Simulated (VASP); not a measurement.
Wanted: the native input for a VASP 6.6.1 run.

```yaml
Task: relaxation of shape and atoms at fixed volume
Functional: r2SCAN
Potentials_or_basis: VASP PAW PBE potentials, release 64 (Mg, Sb)
Cutoff: 660 eV
k_mesh: 6 × 6 × 4
Occupations: gaussian, width 0.02 eV
Spin: no spin polarisation
Dipole_correction: no
Further_INCAR_settings: ALGO = Normal; EDIFF = 1e-07; IBRION = 2; EDIFFG = -0.01; NSW = 50; ISIF = 4
```

The system is Mg3Sb2.

```
CELL_PARAMETERS angstrom
4.65582 0.00000 0.00000
-2.32791 4.03206 0.00000
0.00000 0.00000 7.39180
ATOMIC_POSITIONS crystal
Mg 0.33333 0.66667 0.63385
Mg 0.66667 0.33333 0.36615
Mg 0.00000 0.00000 0.00000
Sb 0.33333 0.66667 0.23035
Sb 0.66667 0.33333 0.76965
```

These files were run (other wordings do the same):

POSCAR

```
Mg3Sb2
1.0
    4.6558171102      0.0000000000      0.0000000000
   -2.3279085551      4.0320558928      0.0000000000
    0.0000000000      0.0000000000      7.3917953844
Mg Sb
3 2
Direct
    0.3333333333      0.6666666667      0.6338483623
    0.6666666667      0.3333333333      0.3661516377
    0.0000000000      0.0000000000      0.0000000000
    0.3333333333      0.6666666667      0.2303533144
    0.6666666667      0.3333333333      0.7696466856
```

INCAR.step1

```
PREC = Accurate ; ENCUT = 660
ISMEAR = 0 ; SIGMA = 0.02
LREAL = F ; LASPH = T
NELM = 120 ; GGA = PE
ALGO = Normal ; EDIFF = 1E-5
LWAVE = T ; LCHARG = F
GGA_COMPAT = F ; IBRION = 2
ISIF = 3 ; EDIFFG = -0.005
NELMIN = 4 ; NSW = 100
```

INCAR.step2

```
PREC = Accurate ; ENCUT = 660
EDIFF = 1E-7 ; ISMEAR = 0
SIGMA = 0.02 ; LREAL = F
LASPH = T ; NELM = 120
ALGO = Normal ; ISIF = 4
LWAVE = F ; LCHARG = F
METAGGA = R2SCAN ; LMIXTAU = T
IBRION = 2 ; NSW = 50
EDIFFG = -0.01 ; ISTART = 1
GGA_COMPAT = F ; NELMIN = 4
```

KPOINTS

```
regular mesh
0
Gamma
  6 6 4
```

Potentials or basis: VASP PAW PBE potentials, release 64 (Mg, Sb).

Launch:

```bash
$ cat potpaw_PBE.64/Mg/POTCAR potpaw_PBE.64/Sb/POTCAR > POTCAR
$ cp INCAR.step1 INCAR
$ mpirun -np 1 vasp_std > vasp.out
$ cp INCAR.step2 INCAR
$ mpirun -np 1 vasp_std > vasp.out
```

It gave:

```yaml
Energy_gained_by_relaxing: 0.1 meV/atom
Ionic_steps: 3
Pressure_after_relaxing: -2.4 GPa
Largest_force_after_relaxing: 0.007 eV/Å
Band_gap_on_the_k_mesh: 0.64 eV (least direct gap 1.51 eV)
```

Caveat: semilocal functionals underestimate gaps, and a narrow one can read as zero; the PAW data sets were made with another functional, which shifts forces and pressure a little; spin-orbit coupling is left out, which moves the levels of the heavy elements.

It took 18 min on 1 thread of Oxide Virtual Turin-like Processor (shared host), peak memory 0.35 GiB.
